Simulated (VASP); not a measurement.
# Hf18H2O37 in VASP: notebook

Hf18H2O37 is run at these levels: LDA, PBE+D3(BJ); tasks: single point.

All numbers are computed with VASP 6.6.1; they aren't measurements. Logs are shortened: lines on timing, memory, paths and dates and some standing lists are left out, and cuts for length are marked.

## 1. The cell of the first run

The cell holds a slab with vacuum, 57 atoms: a = 10.776 Å, b = 10.776 Å, c = 19.899 Å, α = 90.00°, β = 90.00°, γ = 60.00°.

## 2. Single point, LDA

Input file INCAR:

```
  PREC = Accurate
  ENCUT = 520
  EDIFF = 1E-6
  ISMEAR = 0
  SIGMA = 0.03
  LREAL = Auto
  LASPH = T
  NELM = 120
  ALGO = Normal
  ISIF = 2
  LWAVE = F
  LCHARG = T
  GGA = CA
  LELF = T
  LVHAR = T
  NBANDS = 236
  GGA_COMPAT = F
  NELMDL = -8
```

Input file KPOINTS:

```
Automatic mesh
0
Gamma
  1 1 1
```

Input file POSCAR:

```
Hf18H2O37
1.0
   10.7763070000      0.0000000000      0.0000000000
    5.3881540000      9.3325560000      0.0000000000
    0.0000000000      0.0000000000     19.8994090000
Hf O H
18 37 2
Direct
    0.8888890000      0.2222220000      0.1624790000
    0.2222220000      0.2222220000      0.1624790000
    0.5555560000      0.2222220000      0.1624790000
    0.8888890000      0.5555560000      0.1624790000
    0.2222220000      0.5555560000      0.1624790000
    0.5555560000      0.5555560000      0.1624790000
    0.8888890000      0.8888890000      0.1624790000
    0.2222220000      0.8888890000      0.1624790000
    0.5555560000      0.8888890000      0.1624790000
   -0.0048578900      0.0028482100      0.3051041300
    0.3353334900      0.0028489000      0.3051025600
    0.6671652000     -0.0009863600      0.3038539900
   -0.0004513700      0.3342295400      0.3052976600
    0.3325217300      0.3277545800      0.3049682900
    0.6730516300      0.3277767200      0.3049629700
    0.0000622800      0.6668779100      0.3052117200
    0.3218366100      0.6896602200      0.3105138700
    0.6664097800      0.6669030100      0.3052115300
    0.1092711300      0.4441303500      0.3441359600
    0.4806365700      0.3720431700      0.3629247500
    0.7799257500      0.4441300900      0.3441378400
    0.0951502900      0.7907923500      0.3426757900
    0.4473807400      0.7908057400      0.3427001500
    0.7790281700      0.7752524100      0.3450754500
    0.1093222100      0.1146781200      0.3443463000
    0.4442635500      0.1075303400      0.3440628500
    0.7815422700      0.1075204100      0.3440635900
    0.0000000000      0.0000000000      0.1993260000
    0.3333330000      0.0000000000      0.1993260000
    0.6666670000      0.0000000000      0.1993260000
    0.0000000000      0.3333330000      0.1993260000
    0.3333330000      0.3333330000      0.1993260000
    0.6666670000      0.3333330000      0.1993260000
    0.0000000000      0.6666670000      0.1993260000
    0.3333330000      0.6666670000      0.1993260000
    0.6666670000      0.6666670000      0.1993260000
    0.8876772600      0.2235394400      0.2674214500
    0.2221105500      0.2235371300      0.2674223900
    0.5559382300      0.2214594500      0.2658762300
    0.8882209100      0.5568884300      0.2671384000
    0.2353736000      0.5514937100      0.2740298700
    0.5464736200      0.5514905000      0.2740211600
    0.8846677300      0.8892476900      0.2662296900
    0.2204321900      0.8924878700      0.2690515500
    0.5594030700      0.8892489200      0.2662308500
    0.7777780000      0.7777780000      0.1256320000
    0.1111110000      0.7777780000      0.1256320000
    0.4444440000      0.7777780000      0.1256320000
    0.7777780000      0.1111110000      0.1256320000
    0.1111110000      0.1111110000      0.1256320000
    0.4444440000      0.1111110000      0.1256320000
    0.7777780000      0.4444440000      0.1256320000
    0.1111110000      0.4444440000      0.1256320000
    0.4444440000      0.4444440000      0.1256320000
    0.3579961000      0.6174844400      0.4073675300
    0.3296219700      0.6761200400      0.4473009000
    0.4396349900      0.4542057300      0.3958903500
```

Potentials or basis: VASP PAW LDA potentials, release 64 (Hf_pv, O, H).

On the command line:

```sh
> cat potpaw_LDA.64/Hf_pv/POTCAR potpaw_LDA.64/O/POTCAR potpaw_LDA.64/H/POTCAR > POTCAR
> mpirun -np 1 vasp_gam > vasp.out
```

OUTCAR:

```text
PREC = Accurate
   ENCUT = 520
   EDIFF = 1E-6
   ISMEAR = 0
   LREAL = Auto
   LASPH = T
   NELM = 120
   ISIF = 2
   GGA = CA
   NELMDL = -8

 ion  position               nearest neighbor table
   1  0.889  0.222  0.162-  37 2.09  50 2.20  33 2.20  49 2.20  31 2.20  52 2.20  28 2.20  15 3.48
                            10 3.50  13 3.52   3 3.59   2 3.59   8 3.59   7 3.59   6 3.59   4 3.59
   2  0.222  0.222  0.162-  38 2.09  51 2.20  31 2.20  50 2.20  32 2.20  53 2.20  29 2.20  14 3.48
                            11 3.50  13 3.52   1 3.59   8 3.59   9 3.59   4 3.59   3 3.59   5 3.59
   3  0.556  0.222  0.162-  39 2.06  49 2.20  33 2.20  30 2.20  54 2.20  32 2.20  51 2.20  12 3.50
                            14 3.52  15 3.52   1 3.59   7 3.59   9 3.59   2 3.59   5 3.59   6 3.59
   4  0.889  0.556  0.162-  40 2.08  36 2.20  53 2.20  34 2.20  46 2.20  52 2.20  31 2.20  13 3.51
                            18 3.52  16 3.52   6 3.59   5 3.59   9 3.59   7 3.59   2 3.59   1 3.59
   5  0.222  0.556  0.162-  34 2.20  54 2.20  35 2.20  47 2.20  53 2.20  32 2.20  41 2.22  16 3.52
                            14 3.54   4 3.59   7 3.59   8 3.59   6 3.59   3 3.59   2 3.59  17 3.67
   6  0.556  0.556  0.162-  52 2.20  36 2.20  48 2.20  35 2.20  33 2.20  54 2.20  42 2.22  18 3.52
                            15 3.54   4 3.59   9 3.59   8 3.59   1 3.59   5 3.59   3 3.59  17 3.67
   7  0.889  0.889  0.162-  43 2.07  47 2.20  30 2.20  46 2.20  28 2.20  49 2.20  34 2.20  12 3.49
                            10 3.50  16 3.52   9 3.59   8 3.59   5 3.59   3 3.59   4 3.59   1 3.59
   8  0.222  0.889  0.162-  44 2.12  48 2.20  28 2.20  47 2.20  29 2.20  50 2.20  35 2.20  17 3.48
                            11 3.54  10 3.54   7 3.59   1 3.59   5 3.59   2 3.59   6 3.59   9 3.59
   9  0.556  0.889  0.162-  45 2.07  46 2.20  30 2.20  36 2.20  51 2.20  29 2.20  48 2.20  12 3.49
[... 44 lines left out ...]
  44  0.220  0.892  0.269-  17 2.06   8 2.12  11 2.22  10 2.22
  45  0.559  0.889  0.266-   9 2.07  12 2.16  18 2.22  11 2.23
  46  0.778  0.778  0.126-   9 2.20   7 2.20   4 2.20
  47  0.111  0.778  0.126-   7 2.20   8 2.20   5 2.20
  48  0.444  0.778  0.126-   8 2.20   6 2.20   9 2.20
  49  0.778  0.111  0.126-   3 2.20   1 2.20   7 2.20
  50  0.111  0.111  0.126-   1 2.20   2 2.20   8 2.20
  51  0.444  0.111  0.126-   2 2.20   9 2.20   3 2.20
  52  0.778  0.444  0.126-   6 2.20   1 2.20   4 2.20
  53  0.111  0.444  0.126-   4 2.20   2 2.20   5 2.20
  54  0.444  0.444  0.126-   5 2.20   3 2.20   6 2.20
  55  0.358  0.617  0.407-  56 0.96  17 2.04
  56  0.330  0.676  0.447-  55 0.96
  57  0.440  0.454  0.396-  20 1.01

  LATTYP: Found a hexagonal cell.
 ALAT       =    10.7763075782
 C/A-ratio  =     1.8465888112

  Lattice vectors:

 A1 = (  -5.3881540000,  -9.3325560000,   0.0000000000)
 A2 = (  10.7763070000,   0.0000000000,   0.0000000000)
 A3 = (   0.0000000000,   0.0000000000,  19.8994090000)

Analysis of symmetry for initial positions (statically):
=====================================================================
 Subroutine PRICEL returns:
 Original cell was already a primitive cell.

 Routine SETGRP: Setting up the symmetry group for a
 hexagonal supercell.

 Subroutine GETGRP returns: Found  1 space group operations
 (whereof  1 operations were pure point group operations)
 out of a pool of 24 trial point group operations.

The static configuration has the point symmetry C_1 .

Analysis of symmetry for dynamics (positions and initial velocities):
=====================================================================
 Subroutine PRICEL returns:
 Original cell was already a primitive cell.

 Routine SETGRP: Setting up the symmetry group for a
 hexagonal supercell.

 Subroutine GETGRP returns: Found  1 space group operations
 (whereof  1 operations were pure point group operations)
 out of a pool of 24 trial point group operations.

The dynamic configuration has the point symmetry C_1 .

 Subroutine INISYM returns: Found  1 space group operations
 (whereof  1 operations are pure point group operations),
 and found     1 'primitive' translations

----------------------------------------------------------------------------------------

                                     Primitive cell

  volume of cell :    2001.2933

[... 128 lines left out ...]

 KPOINTS: Automatic mesh

Automatic generation of k-mesh.
 Grid dimensions read from file:
 generate k-points for:    1    1    1

 Generating k-lattice:

  Cartesian coordinates                     Fractional coordinates (reciprocal lattice)
     0.092796168 -0.053575896  0.000000000     1.000000000  0.000000000  0.000000000
     0.000000000  0.107151781  0.000000000     0.000000000  1.000000000  0.000000000
     0.000000000  0.000000000  0.050252749     0.000000000  0.000000000  1.000000000

  Length of vectors
     0.107151787  0.107151781  0.050252749

  Shift w.r.t. Gamma in fractional coordinates (k-lattice)
     0.000000000  0.000000000  0.000000000

 Subroutine IBZKPT returns following result:
 ===========================================

 Found      1 irreducible k-points:

 Following reciprocal coordinates:
            Coordinates               Weight
  0.000000  0.000000  0.000000      1.000000
   k-points           NKPTS =      1   k-points in BZ     NKDIM =      1   number of bands    NBANDS=    236
   number of dos      NEDOS =    301   number of ions     NIONS =     57
   total plane-waves  NPLWV = 960000
   dimension x,y,z NGX =    80 NGY =   80 NGZ =  150
   dimension x,y,z NGXF=   160 NGYF=  160 NGZF=  300
   ions per type =              18  37   2
   NGX,Y,Z   is equivalent  to a cutoff of  12.34, 12.34, 12.53 a.u.
   NGXF,Y,Z  is equivalent  to a cutoff of  24.68, 24.68, 25.06 a.u.
 SYSTEM =  unknown system
   PREC   = accura    normal or accurate (medium, high low for compatibility)
   ISTART =      0    job   : 0-new  1-cont  2-samecut
   ICHARG =      2    charge: 1-file 2-atom 10-const
   ISPIN  =      1    spin polarized calculation?
   LNONCOLLINEAR =      F non collinear calculations
   LSORBIT =      F    spin-orbit coupling
   LASPH  =      T    aspherical Exc in radial PAW
   ENCUT  =  520.0 eV  38.22 Ry    6.18 a.u.  20.04 20.04 37.00*2*pi/ulx,y,z
   NELM   =    120;   NELMIN=  2; NELMDL= -8     # of ELM steps
   EDIFF  = 0.1E-05   stopping-criterion for ELM
   LREAL  =      T    real-space projection
   EDIFFG = 0.1E-04   stopping-criterion for IOM
   NSW    =      0    number of steps for IOM
   IBRION =     -1    ionic relax: 0-MD 1-quasi-New 2-CG
   NFREE  =      0    steps in history (QN), initial steepest desc. (CG)
   ISIF   =      2    stress and relaxation
   ISYM   =      2    0-nonsym 1-usesym 2-fastsym
   POTIM  = 0.5000    time-step for ionic-motion
   TEBEG  =    0.0;   TEEND  =   0.0 temperature during run
   PSTRESS=    0.0 pullay stress
   NELECT =     404.0000    total number of electrons
   NUPDOWN=      -1.0000    fix difference up-down
   EMIN   =  10.00;   EMAX   =-10.00  energy-range for DOS
   EFERMI =   0.00;   METHOD = LEGACY
   ISMEAR =     0;   SIGMA  =   0.03  broadening in eV -4-tet -1-fermi 0-gaus
   EFERMI_NEDOS =   21; number of points for ismear=-14 and -15
   IALGO  =     38    algorithm
   IMIX   =      4    mixing-type and parameters
     AMIX     =   0.40;   BMIX     =  1.00
     AMIX_MAG =   1.60;   BMIX_MAG =  1.00
  volume/ion in A,a.u.               =      35.11       236.94
  Fermi-wavevector in a.u.,A,eV,Ry     =   0.960355  1.814807 12.548399  0.922281
  Thomas-Fermi vector in A             =   2.089632
   LORBIT       =      0    0 simple, 1 ext, 2 COOP (PROOUT), +10 PAW based schemes
   GGA     = CA    functional components
   LHFCALC =     F    Hartree Fock is set to
   AEXX    =    0.0000 exact exchange contribution
   IVDW    =     0    specifies the selected vdW correction
   LEPSILON=     F    determine dielectric tensor
   LRPA    =     F    only Hartree local field effects (RPA)
 non-spin polarized calculation
 Gauss-broadening in eV      SIGMA  =   0.03
  energy-cutoff  :      520.00
  volume of cell :     2001.29
 maximum number of plane-waves:     26902
   NGX = 41   NGY = 41   NGZ = 73

 number of electron     404.0000001 magnetization

 Free energy of the ion-electron system (eV)
  ---------------------------------------------------
  ext. energy  EPLUGINS =         0.00000000
  ---------------------------------------------------
  free energy    TOTEN  =      -593.33002439 eV

  energy without entropy =     -593.33002439  energy(sigma->0) =     -593.33002439

 E-fermi :  -3.4728     XC(G=0):  -4.4543

 val. band max:       -3.6481882374   @ k =   0.0000   0.0000   0.0000
 cond. band min:       0.4876179489   @ k =   0.0000   0.0000   0.0000
 fundamental gap:      4.1358061863
 Fermi energy:        -3.4728012678

 k-point     1 :       0.0000    0.0000    0.0000
  band No.  band energies     occupation
      1     -33.5053      2.00000
      2     -33.4723      2.00000
      3     -33.4504      2.00000
      4     -33.4315      2.00000
      5     -33.4313      2.00000
      6     -33.4184      2.00000
[... 206 lines left out ...]
    213       0.8715      0.00000
    214       0.8889      0.00000
 [bands above 214 left out]

------------------------ aborting loop because EDIFF is reached ----------------------------------------

  FORCE on cell =-STRESS in cart. coord.  units (eV):
  Direction    XX          YY          ZZ          XY          YZ          ZX
  --------------------------------------------------------------------------------------
  -------------------------------------------------------------------------------------
  Total     -112.1014334   -102.9009514    -36.8223914     -0.0124376      0.7064816     -0.0014619
  in kB      -89.7451546    -82.3795157    -29.4789380     -0.0099571      0.5655887     -0.0011703
  external PRESSURE =     -67.2012028 kB  Pullay stress =       0.0000000 kB

 VOLUME and BASIS-vectors are now :
 -----------------------------------------------------------------------------
  energy-cutoff  :      520.00
  volume of cell :     2001.29
      direct lattice vectors                 reciprocal lattice vectors
    10.776307000  0.000000000  0.000000000     0.092796168 -0.053575896  0.000000000
     5.388154000  9.332556000  0.000000000     0.000000000  0.107151781  0.000000000
     0.000000000  0.000000000 19.899409000     0.000000000  0.000000000  0.050252749

 POSITION                                       TOTAL-FORCE (eV/Angst)
 -----------------------------------------------------------------------------------
     10.77631      2.07390      3.23324        -0.043984     -0.005879      0.701976
      3.59210      2.07390      3.23324         0.044816     -0.006192      0.703288
      7.18421      2.07390      3.23324         0.000429     -0.061135      0.691752
     12.57236      5.18476      3.23324         0.000079     -0.058537      0.837463
      5.38815      5.18476      3.23324         0.769938      0.121565      1.470038
      8.98026      5.18476      3.23324        -0.768632      0.121684      1.470476
[... 49 lines left out ...]
      7.19515      6.30993      8.90102         0.004200      0.156900      0.266944
      7.18497      4.23890      7.87798        -0.000136      0.449039      0.250188
 -----------------------------------------------------------------------------------
    total drift:                               -0.025553      0.015627     -0.035647

  FREE ENERGIE OF THE ION-ELECTRON SYSTEM (eV)
  ---------------------------------------------------
  free  energy   TOTEN  =      -593.3300243949 eV

  energy  without entropy=     -593.3300243949  energy(sigma->0) =     -593.33002439
```

Wall time 41 min (1 thread of AMD EPYC 7R13, shared host); peak memory 1.2 GiB.

Results:

```
Free energy            : -593.3300 eV
Largest force          : 1.664 eV/Å
Band gap on the k mesh : 4.14 eV
```

Forces in eV/Å, atoms in the order of the input:
```
Hf  -0.044 -0.006  0.702
Hf   0.045 -0.006  0.703
Hf   0.000 -0.061  0.692
Hf   0.000 -0.059  0.837
Hf   0.770  0.122  1.470
Hf  -0.769  0.122  1.470
Hf  -0.098  0.148  0.709
Hf   0.001 -0.491  0.912
Hf   0.098  0.147  0.710
Hf  -0.068 -0.043 -0.515
Hf   0.069 -0.042 -0.514
Hf   0.003 -0.018 -0.625
Hf   0.001 -0.001 -0.546
Hf   0.059 -0.099 -0.468
Hf  -0.059 -0.100 -0.468
Hf  -0.059  0.062 -0.531
Hf  -0.001  0.088 -0.039
Hf   0.060  0.061 -0.531
O   -0.026 -0.016 -0.617
O    0.002 -0.357 -0.826
O    0.028 -0.017 -0.615
O    0.039  0.041 -0.572
O   -0.044  0.045 -0.574
O    0.004 -0.023 -0.627
O   -0.001  0.052 -0.606
O   -0.062 -0.004 -0.640
O    0.061 -0.004 -0.641
O   -0.015 -0.018  0.312
O    0.012 -0.017  0.315
O    0.004  0.135 -0.155
O   -0.001 -0.030  0.302
O   -0.194  0.157  0.199
O    0.196  0.153  0.197
O    0.614 -0.379  0.622
O   -0.002  0.445 -0.320
O   -0.609 -0.381  0.622
O   -0.044  0.002 -0.041
O    0.043  0.001 -0.044
O   -0.002 -0.031 -0.119
O   -0.003  0.000 -0.068
O   -0.076 -0.003 -0.061
O    0.072 -0.002 -0.063
O   -0.023  0.017 -0.077
O    0.001 -0.101 -0.005
O    0.015  0.017 -0.077
O    0.000 -0.109  0.154
O   -0.091 -0.004  0.051
O    0.092 -0.008  0.053
O    0.078  0.007  0.112
O   -0.003  0.038  0.080
O   -0.074  0.013  0.113
O    0.003  0.024  0.092
O    0.001  0.022  0.091
O   -0.003  0.042  0.028
O   -0.004 -0.136 -1.085
H    0.004  0.157  0.267
H    0.000  0.449  0.250
```

Caveat: the k points lie up to 0.67 Å⁻¹ apart; spin-orbit coupling is left out, which moves the levels of the heavy elements.

## 3. Single point, PBE+D3(BJ)

Input file INCAR:

```
PREC = Accurate ; ENCUT = 520
EDIFF = 1E-6 ; ISMEAR = 0
SIGMA = 0.03 ; LREAL = Auto
LASPH = T ; NELM = 120
ALGO = Normal ; ISIF = 2
LWAVE = F ; LCHARG = F
GGA = PE ; IVDW = 12
NBANDS = 236 ; GGA_COMPAT = F
NELMDL = -8
```

KPOINTS is that of step 2.

POSCAR is that of step 2.

Potentials or basis: VASP PAW PBE potentials, release 64 (Hf_pv, O, H).

On the command line:

```sh
> cat potpaw_PBE.64/Hf_pv/POTCAR potpaw_PBE.64/O/POTCAR potpaw_PBE.64/H/POTCAR > POTCAR
> mpirun -np 1 vasp_gam > vasp.out
```

Run time: 47 min. Hardware: 1 thread of Intel Xeon 8259CL, shared host; peak memory 1.7 GiB.

Results (log left out):

```
Free energy                : -556.9261 eV
Largest force              : 1.379 eV/Å
Band gap on the k mesh     : 4.30 eV
Dispersion energy per atom : -0.145 eV
```

Forces in eV/Å, atoms in the order of the input:
```
Hf  -0.042 -0.009  0.281
Hf   0.041 -0.009  0.282
Hf   0.000 -0.063  0.253
Hf  -0.001 -0.061  0.419
Hf   0.763  0.128  1.141
Hf  -0.764  0.128  1.141
Hf  -0.094  0.150  0.277
Hf   0.000 -0.495  0.515
Hf   0.093  0.150  0.278
Hf  -0.025 -0.020 -0.149
Hf   0.024 -0.019 -0.148
Hf   0.002 -0.008 -0.184
Hf   0.000  0.005 -0.158
Hf   0.016 -0.045 -0.136
Hf  -0.018 -0.045 -0.136
Hf  -0.026  0.030 -0.153
Hf  -0.002  0.026 -0.042
Hf   0.024  0.028 -0.152
O   -0.006 -0.007 -0.100
O   -0.001 -0.083 -0.163
O    0.005 -0.005 -0.101
O    0.006  0.020 -0.107
O   -0.007  0.019 -0.107
O   -0.004 -0.004 -0.102
O    0.001  0.020 -0.092
O   -0.022  0.001 -0.114
O    0.018  0.002 -0.114
O   -0.009 -0.019  0.273
O    0.015 -0.019  0.265
O   -0.008  0.143 -0.235
O    0.003 -0.023  0.251
O   -0.194  0.177  0.153
O    0.189  0.182  0.150
O    0.632 -0.403  0.584
O    0.003  0.429 -0.292
O   -0.635 -0.396  0.586
O   -0.011  0.004  0.001
O    0.018 -0.001  0.003
O   -0.001 -0.009 -0.028
O    0.001 -0.002 -0.003
O   -0.015 -0.009 -0.005
O    0.022 -0.004 -0.005
O   -0.002  0.001 -0.010
O   -0.001 -0.026  0.007
O    0.011  0.002 -0.010
O   -0.002 -0.110 -0.367
O   -0.091 -0.015 -0.469
O    0.092 -0.011 -0.467
O    0.069  0.013 -0.409
O    0.004  0.042 -0.440
O   -0.074  0.009 -0.410
O   -0.001  0.028 -0.428
O   -0.001  0.027 -0.430
O    0.001  0.045 -0.494
O    0.002 -0.010 -0.242
H    0.001  0.050  0.092
H   -0.001  0.073  0.053
```

Levels at points of the mesh, in eV from the valence-band top:
```tsv
k point	band 198	band 199	band 200	band 201	band 202	band 203	band 204	band 205	band 206	band 207
(0.00, 0.00, 0.00)	-0.18	-0.17	-0.16	-0.09	0.00	4.30	4.32	4.45	4.48	4.53
```

Caveat: the k points lie up to 0.67 Å⁻¹ apart; spin-orbit coupling is left out, which moves the levels of the heavy elements.
